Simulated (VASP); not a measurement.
Input of a VASP 6.6.1 run:

File INCAR:

```
PREC = Accurate ; ENCUT = 520
EDIFF = 1E-6 ; ISMEAR = -1
SIGMA = 0.1 ; LREAL = False
LASPH = True ; NELM = 100
ALGO = Normal ; ISIF = 2
LWAVE = False ; LCHARG = True
GGA = PE ; LELF = True
LVHAR = True ; NBANDS = 54
```

KPOINTS

```
regular mesh
0
Gamma
  6 6 6
```

The input POSCAR:

```
Sc
1.0
    5.8948514278      0.0000000000      0.0000000000
    0.0000000000      5.8948514278      0.0000000000
    0.0000000000      0.0000000000      5.8948514278
Sc
8
Direct
    1.0000000000      0.0000000000      0.0000000000
    0.5000000000      0.5000000000      0.5000000000
    0.2500000000      0.0000000000      0.5000000000
    0.7500000000      0.0000000000      0.5000000000
    0.5000000000      0.2500000000      1.0000000000
    0.5000000000      0.7500000000      0.0000000000
    0.0000000000      0.5000000000      0.2500000000
    0.0000000000      0.5000000000      0.7500000000
```

Potentials or basis: VASP PAW PBE potentials, release 64 (Sc_sv).

Command:

```console
$ cat potpaw_PBE.64/Sc_sv/POTCAR > POTCAR
$ mpirun -np 1 vasp_std > vasp.out
```

Task: Predict the pressure.

Result: 0.0 GPa.

Task: Estimate the band gap on the k mesh.

Result: Zero (bands 44 and 45 overlap by 0.36 eV).

The PBE single point behind this (8 atoms in its input) took 5 min of wall time on one MPI rank of Intel Xeon Platinum 8259CL (Skylake/Cascade Lake). The host was shared with other jobs.
